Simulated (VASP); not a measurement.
AlN, 8 atoms in the cell. The typed cell holds 8 atoms: a = 4.776 Å, b = 4.776 Å, c = 4.776 Å, α = 105.70°, β = 105.70°, γ = 117.32°. The cell was generated, and may not be a known phase.

```yaml
Program: VASP 6.6.1
Task: single point
Functional: PBE
Potentials_or_basis: VASP PAW PBE potentials, release 64 (Al, N)
Cutoff: 520 eV
k_mesh: 6 × 6 × 6
Occupations: gaussian, width 0.1 eV
Spin: no spin polarisation
Dipole_correction: no
Further_INCAR_settings: ALGO = Normal; EDIFF = 1e-06; NBANDS = 26
```

Potentials or basis: VASP PAW PBE potentials, release 64 (Al, N).

Run with:

```bash
$ cat potpaw_PBE.64/Al/POTCAR potpaw_PBE.64/N/POTCAR > POTCAR
$ mpirun -np 1 vasp_std > vasp.out
```

Hardware: 1 thread of Intel(R) Xeon(R) Platinum 8259CL CPU @ 2.50GHz (Skylake/Cascade Lake) (shared host).

Question: Estimate the wall time of this run.

Answer: It took 52 s on 1 thread of Intel(R) Xeon(R) Platinum 8259CL CPU @ 2.50GHz (Skylake/Cascade Lake), with other jobs on the host, peak memory 0.22 GiB. Counts: scf iterations 13, k points 36.
